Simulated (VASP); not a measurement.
# MoSe2 in VASP: further runs, part 2 of 2

VASP 6.6.1. Earlier steps stand in the parts before.

## 3. Single point, PBE+D3(BJ)

Contents of INCAR:

```
  PREC = Accurate
  ENCUT = 400
  EDIFF = 1E-6
  ISMEAR = 0
  SIGMA = 0.02
  LREAL = False
  LASPH = True
  NELM = 120
  ALGO = Normal
  ISIF = 2
  LWAVE = False
  LCHARG = True
  LDIPOL = True
  IDIPOL = 3
  DIPOL = 0.5 0.5 0.500
  GGA = PE
  IVDW = 12
  LELF = True
  LVHAR = True
  LVACPOTAV = True
  NBANDS = 20
  GGA_COMPAT = False
  NELMDL = -8
```

Contents of KPOINTS:

```
Automatic mesh
0
Gamma
  9 9 1
```

Contents of POSCAR:

```
MoSe2
1.0
    3.1950000000      0.0000000000      0.0000000000
   -1.5975000000      2.7669511651      0.0000000000
    0.0000000000      0.0000000000     32.6832869434
Se Mo
2 1
Direct
    0.3333333333      0.6666666667      0.4496264475
    0.3333333333      0.6666666667      0.5503507108
    0.0000000000      0.0000000000      0.4999876645
```

Potentials or basis: VASP PAW PBE potentials, release 64 (Se, Mo_sv).

Run with:

```sh
$ cat potpaw_PBE.64/Se/POTCAR potpaw_PBE.64/Mo_sv/POTCAR > POTCAR
$ mpirun -np 1 vasp_std > vasp.out
```

OUTCAR:

```text
PREC = Accurate
   ENCUT = 400
   EDIFF = 1E-6
   ISMEAR = 0
   LREAL = False
   LASPH = True
   NELM = 120
   ISIF = 2
   GGA = PE
   IVDW = 12
   NELMDL = -8
 IVDW          = 12

 ion  position               nearest neighbor table
   1  0.333  0.667  0.450-   3 2.47   3 2.47   3 2.47
   2  0.333  0.667  0.550-   3 2.47   3 2.47   3 2.47
   3  0.000  0.000  0.500-   1 2.47   1 2.47   1 2.47   2 2.47   2 2.47   2 2.47

  LATTYP: Found a hexagonal cell.
 ALAT       =     3.1950000000
 C/A-ratio  =    10.2295107804

  Lattice vectors:

 A1 = (   3.1950000000,   0.0000000000,   0.0000000000)
 A2 = (  -1.5975000000,   2.7669511651,   0.0000000000)
 A3 = (   0.0000000000,   0.0000000000,  32.6832869434)

Analysis of symmetry for initial positions (statically):
=====================================================================
 Subroutine PRICEL returns:
 Original cell was already a primitive cell.

 Routine SETGRP: Setting up the symmetry group for a
 hexagonal supercell.

 Subroutine GETGRP returns: Found 12 space group operations
 (whereof  6 operations were pure point group operations)
 out of a pool of 24 trial point group operations.

The static configuration has the point symmetry C_3v.
 The point group associated with its full space group is D_3h.

Analysis of symmetry for dynamics (positions and initial velocities):
=====================================================================
 Subroutine PRICEL returns:
 Original cell was already a primitive cell.

 Routine SETGRP: Setting up the symmetry group for a
 hexagonal supercell.

 Subroutine GETGRP returns: Found 12 space group operations
 (whereof  6 operations were pure point group operations)
 out of a pool of 24 trial point group operations.

The dynamic configuration has the point symmetry C_3v.
 The point group associated with its full space group is D_3h.

 Subroutine INISYM returns: Found 12 space group operations
 (whereof  6 operations are pure point group operations),
 and found     1 'primitive' translations
[... 108 lines left out ...]
   LORBIT       =      0    0 simple, 1 ext, 2 COOP (PROOUT), +10 PAW based schemes
   GGA     = PE    functional components
   LHFCALC =     F    Hartree Fock is set to
   AEXX    =    0.0000 exact exchange contribution
   IVDW    =    12    specifies the selected vdW correction
   LEPSILON=     F    determine dielectric tensor
   LRPA    =     F    only Hartree local field effects (RPA)
 non-spin polarized calculation
 Gauss-broadening in eV      SIGMA  =   0.02
  energy-cutoff  :      400.00
  volume of cell :      288.93
 maximum number of plane-waves:      5281
 NGX is ok and might be reduce to    24
   NGX = 11   NGY = 11   NGZ =107

 dipolmoment           0.000000      0.000000      0.000000 electrons x Angstroem

 number of electron      26.0000002 magnetization

 dipolmoment           0.000000      0.000000     -0.000423 electrons x Angstroem

 Free energy of the ion-electron system (eV)
  ---------------------------------------------------
  ext. energy  EPLUGINS =         0.00000000
  ---------------------------------------------------
  free energy    TOTEN  =       -19.77247044 eV

  energy without entropy =      -19.77247044  energy(sigma->0) =      -19.77247044

 E-fermi :  -2.7900     XC(G=0):  -2.5111

 val. band max:       -2.9056853949   @ k =   0.3333   0.3333   0.0000
 cond. band min:      -1.1651386698   @ k =   0.2222   0.1111   0.0000
 fundamental gap:      1.7405467251
 Fermi energy:        -2.7899656894

 k-point     1 :       0.0000    0.0000    0.0000
  band No.  band energies     occupation
      1     -63.5846      2.00000
      2     -37.8357      2.00000
      3     -37.5459      2.00000
      4     -37.5459      2.00000
      5     -17.5881      2.00000
      6     -16.4461      2.00000
[... 265 lines left out ...]
     19       4.0986      0.00000
     20       6.1940      0.00000

------------------------ aborting loop because EDIFF is reached ----------------------------------------

 vacuum level on the upper side and lower side of the slab       (xc-potential included)        -0.143        -0.137

 Edisp (eV)   -1.10819

 E8    (eV) :    -0.5094

  FORCE on cell =-STRESS in cart. coord.  units (eV):
  Direction    XX          YY          ZZ          XY          YZ          ZX
  --------------------------------------------------------------------------------------
  -------------------------------------------------------------------------------------
  Total       3.66501     3.66501     3.69145     0.00000     0.00000    -0.00000
  in kB      20.32299    20.32299    20.46963     0.00000     0.00000    -0.00000
  external pressure =       20.37 kB  Pullay stress =        0.00 kB

 VOLUME and BASIS-vectors are now :
 -----------------------------------------------------------------------------
  energy-cutoff  :      400.00
  volume of cell :      288.93
      direct lattice vectors                 reciprocal lattice vectors
     3.195000000  0.000000000  0.000000000     0.312989045  0.180704310  0.000000000
    -1.597500000  2.766951165  0.000000000     0.000000000  0.361408619  0.000000000
     0.000000000  0.000000000 32.683286943     0.000000000  0.000000000  0.030596678

 POSITION                                       TOTAL-FORCE (eV/Angst)
 -----------------------------------------------------------------------------------
     -0.00000      1.84463     14.69527         0.000000      0.000000     -1.159510
     -0.00000      1.84463     17.98727         0.000000      0.000000      1.159510
      0.00000      0.00000     16.34124        -0.000000      0.000000      0.000000
 -----------------------------------------------------------------------------------
    total drift:                                0.000000     -0.000000     -0.049268

  FREE ENERGIE OF THE ION-ELECTRON SYSTEM (eV)
  ---------------------------------------------------
  free  energy   TOTEN  =       -20.8806636857 eV

  energy  without entropy=      -20.8806636857  energy(sigma->0) =      -20.88066369

 vacuum level on the upper side and lower side of the slab         2.365         2.373
```

OSZICAR:

```text
N       E                     dE             d eps       ncg     rms          rms(c)
DAV:   1     0.131862348817E+03    0.13186E+03   -0.11450E+04   672   0.782E+02
DAV:   2    -0.943707787113E+01   -0.14130E+03   -0.13699E+03   684   0.181E+02
DAV:   3    -0.205574326105E+02   -0.11120E+02   -0.11067E+02   668   0.482E+01
[... 17 lines left out ...]
DAV:  21    -0.197724517395E+02   -0.26506E-04   -0.92406E-07   512   0.357E-03    0.150E-03
DAV:  22    -0.197724643783E+02   -0.12639E-04   -0.32507E-07   448   0.159E-03    0.546E-04
DAV:  23    -0.197724686769E+02   -0.42985E-05   -0.11143E-07   404   0.782E-04    0.295E-04
DAV:  24    -0.197724700257E+02   -0.13489E-05   -0.29024E-08   384   0.492E-04    0.131E-04
DAV:  25    -0.197724704415E+02   -0.41580E-06   -0.61240E-09   324   0.229E-04
   1 F= -.20880664E+02 E0= -.20880664E+02  d E =-.805104E-18
```

stdout:

```text
POSCAR found type information on POSCAR SeMo
 POSCAR found :  2 types and       3 ions
 scaLAPACK will be used
 LDA part: xc-table for (Slater+PW92), standard interpolation
 POSCAR, INCAR and KPOINTS ok, starting setup
 FFT: planning ... GRIDC
 FFT: planning ... GRID_SOFT
 FFT: planning ... GRID
 WAVECAR not read
 entering main loop
```

Run time: 2.7 min. Hardware: 1 thread of Intel Xeon 8259CL, shared host; peak memory 0.35 GiB.

What came out:

- Free energy: -20.8807 eV
- Largest force: 1.160 eV/Å
- Band gap on the k mesh: 1.74 eV (least direct gap 1.77 eV)
- Dispersion energy per atom: -0.369 eV
- Ionisation potential of the upper face: 5.27 eV

Forces in eV/Å, atoms in the order of the input:
```
Se   0.000  0.000 -1.160
Se   0.000  0.000  1.160
Mo   0.000  0.000  0.000
```

## 4. Single point, PBE+D3(BJ)

Contents of INCAR:

```
SYSTEM = MoSe2
PREC = Accurate
ENCUT = 400
EDIFF = 1E-6
ISMEAR = 0
SIGMA = 0.02
LREAL = .FALSE.
LASPH = .TRUE.
NELM = 120
ALGO = Normal
ISIF = 2
LWAVE = .FALSE.
LCHARG = .FALSE.
LDIPOL = .TRUE.
IDIPOL = 3
DIPOL = 0.5 0.5 0.500
GGA = PE
IVDW = 12
NBANDS = 20
GGA_COMPAT = .FALSE.
NELMDL = -8
```

Contents of KPOINTS:

```
Automatic mesh
0
G
  9 9 1
  0 0 0
```

Contents of POSCAR:

```
MoSe2
1.0
    3.1950000000      0.0000000000      0.0000000000
   -1.5975000000      2.7669511651      0.0000000000
    0.0000000000      0.0000000000     32.6832869434
Se Mo
2 1
Direct
    0.3333333333      0.6666666667      0.4478518402
    0.3333333333      0.6666666667      0.5521253181
    0.0000000000      0.0000000000      0.4999876323
```

Run with:

```sh
$ cat potpaw_PBE.64/Se/POTCAR potpaw_PBE.64/Mo_sv/POTCAR > POTCAR
$ mpirun -np 1 vasp_std > vasp.out
```

Run time: 3 min. Hardware: 1 thread of Intel Xeon 8259CL, shared host; peak memory 0.35 GiB.

The run converged. Its results:

```
Free energy                : -20.9518 eV
Largest force              : 0.096 eV/Å
Band gap on the k mesh     : 1.52 eV (least direct gap 1.85 eV)
Dispersion energy per atom : -0.365 eV
```

Forces in eV/Å, atoms in the order of the input:
```
Se   0.000  0.000 -0.096
Se   0.000  0.000  0.096
Mo   0.000  0.000  0.000
```

Levels at points of the mesh, in eV from the valence-band top:
| k point | band 11 | band 12 | band 13 | band 14 | band 15 | band 16 |
| --- | --- | --- | --- | --- | --- | --- |
| (0.00, 0.00, 0.00) | -0.90 | -0.90 | -0.69 | 3.17 | 3.17 | 3.36 |

## 5. Single point, PBE+D3(BJ)

Contents of INCAR:

```
SYSTEM = MoSe2
PREC = Accurate ; ENCUT = 400
EDIFF = 1E-6 ; ISMEAR = 0
SIGMA = 0.02 ; LREAL = .FALSE.
LASPH = .TRUE. ; NELM = 120
ALGO = Normal ; ISIF = 2
LWAVE = .FALSE. ; LCHARG = .FALSE.
LDIPOL = .TRUE. ; IDIPOL = 3
DIPOL = 0.5 0.5 0.500 ; GGA = PE
IVDW = 12 ; NBANDS = 20
GGA_COMPAT = .FALSE. ; NELMDL = -8
```

KPOINTS is that of step 4.

Contents of POSCAR:

```
MoSe2
1.0
    3.1950000000      0.0000000000      0.0000000000
   -1.5975000000      2.7669511651      0.0000000000
    0.0000000000      0.0000000000     32.6832869434
Se Mo
2 1
Direct
    0.3333333333      0.6666666667      0.4460772329
    0.3333333333      0.6666666667      0.5538999254
    0.0000000000      0.0000000000      0.4999876001
```

Run with:

```sh
$ cat potpaw_PBE.64/Se/POTCAR potpaw_PBE.64/Mo_sv/POTCAR > POTCAR
$ mpirun -np 1 vasp_std > vasp.out
```

Run time: 2.9 min. Hardware: 1 thread of Intel Xeon 8259CL, shared host; peak memory 0.35 GiB.

It converged, with:

| Item | Value |
| --- | --- |
| Free energy | -20.9089 eV |
| Largest force | 0.810 eV/Å |
| Band gap on the k mesh | 1.33 eV (least direct gap 1.89 eV) |
| Dispersion energy per atom | -0.360 eV |

Forces on the atoms (eV/Å):
```
Se   0.000  0.000  0.810
Se   0.000  0.000 -0.810
Mo   0.000  0.000  0.000
```

Levels at points of the mesh, in eV from the valence-band top:
| k point | band 9 | band 10 | band 11 | band 12 | band 13 | band 14 | band 15 | band 16 | band 17 | band 18 |
| --- | --- | --- | --- | --- | --- | --- | --- | --- | --- | --- |
| (0.00, 0.00, 0.00) | -1.72 | -1.72 | -0.86 | -0.71 | -0.71 | 3.10 | 3.10 | 3.20 | 3.20 | 4.47 |

## 6. The runs side by side

```tsv
cell	gap on the mesh (eV)	largest force (eV/Å)
as given, atomic positions A	1.68	2.40
as given, atomic positions B	1.74	1.16
as given, atomic positions C	1.52	0.10
as given, atomic positions D	1.33	0.81
```

Alike in all rows: task single point; level PBE+D3(BJ); potentials or basis VASP PAW PBE potentials, release 64 (Se, Mo_sv); no spin polarisation; k mesh 9 × 9 × 1; cutoff (eV) 400; smearing gaussian 0.02 eV.

Absolute energies hang on the potentials; compare differences alone.
